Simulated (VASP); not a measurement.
Here is a VASP 6.6.1 calculation.

The input INCAR:

```
SYSTEM = InSb
PREC = Accurate ; ENCUT = 500
EDIFF = 1E-6 ; ISMEAR = 1
SIGMA = 0.05 ; LREAL = .False.
LASPH = .True. ; NELM = 120
ALGO = Normal ; ISIF = 2
LWAVE = .False. ; LCHARG = .True.
GGA = PS ; LELF = .True.
LVHAR = .True. ; NBANDS = 16
GGA_COMPAT = .False.
```

The input KPOINTS:

```
Automatic mesh
0
Gamma
  4 4 4
  0 0 0
```

Contents of POSCAR:

```
InSb
1.0
    0.0000000000      3.2795130034      3.2795130034
    3.2795130034      0.0000000000      3.2795130034
    3.2795130034      3.2795130034      0.0000000000
In Sb
1 1
Direct
    0.0000000000      0.0000000000      0.0000000000
    0.2500000000      0.2500000000      0.2500000000
```

Potentials or basis: VASP PAW PBE potentials, release 64 (In_d, Sb).

The run is started by

```console
$ cat potpaw_PBE.64/In_d/POTCAR potpaw_PBE.64/Sb/POTCAR > POTCAR
$ mpirun -np 1 vasp_std > vasp.out
```

What does it give for the band gap on the k mesh?

Zero (filled and empty bands touch).

Predict the pressure.

-0.3 GPa.

Caveat: the k points lie up to 0.41 Å⁻¹ apart; semilocal functionals underestimate gaps, and a narrow one can read as zero; the PAW data sets were made with another functional, which shifts forces and pressure a little; spin-orbit coupling is left out, which moves the levels of the heavy elements.

Run time: the PBEsol single point behind this (2 atoms in its input) needed 15 s of wall time on one MPI rank of Intel Xeon (Emerald Rapids). The host was shared with other jobs.
